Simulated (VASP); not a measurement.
Here is a VASP 6.6.1 calculation.

POSCAR

```
Al
1.0
    2.8237643225      0.0000000000      0.0000000000
   -1.4118821612      2.4454516376      0.0000000000
    0.0000000000      0.0000000000     16.0000000000
Al
1
Direct
    0.0000000000      0.0000000000      0.5000000000
```

Contents of INCAR.step1:

```
SYSTEM = Al
  PREC = Accurate
  ENCUT = 440
  ISMEAR = 0
  SIGMA = 0.05
  LREAL = .FALSE.
  LASPH = .TRUE.
  NELM = 120
  LDIPOL = .TRUE.
  IDIPOL = 3
  DIPOL = 0.5 0.5 0.500
  NBANDS = 8
  GGA = PE
  ALGO = Normal
  EDIFF = 1E-5
  LWAVE = .TRUE.
  LCHARG = .FALSE.
  GGA_COMPAT = .FALSE.
  NELMDL = -8
```

INCAR.step2

```
SYSTEM = Al
  PREC = Accurate
  ENCUT = 440
  EDIFF = 1E-6
  ISMEAR = 0
  SIGMA = 0.05
  LREAL = .FALSE.
  LASPH = .TRUE.
  NELM = 120
  ALGO = Normal
  ISIF = 2
  LWAVE = .FALSE.
  LCHARG = .FALSE.
  LDIPOL = .TRUE.
  IDIPOL = 3
  DIPOL = 0.5 0.5 0.500
  METAGGA = R2SCAN
  LMIXTAU = .TRUE.
  NBANDS = 8
  ISTART = 1
  GGA_COMPAT = .FALSE.
```

Contents of KPOINTS:

```
Automatic mesh
0
G
  17 17 1
  0 0 0
```

Potentials or basis: VASP PAW PBE potentials, release 64 (Al).

Launch:

```sh
$ cat potpaw_PBE.64/Al/POTCAR > POTCAR
$ cp INCAR.step1 INCAR
$ mpirun -np 1 vasp_std > vasp.out
$ cp INCAR.step2 INCAR
$ mpirun -np 1 vasp_std > vasp.out
```

**Question.** Predict the band gap on the k mesh.

**Answer.** Zero (an odd number of electrons rules out a gap without spin polarisation).

Time and hardware: the r2SCAN single point behind this took 89 s of wall time on one MPI rank of Intel Xeon 8481C. The host was shared with other jobs.
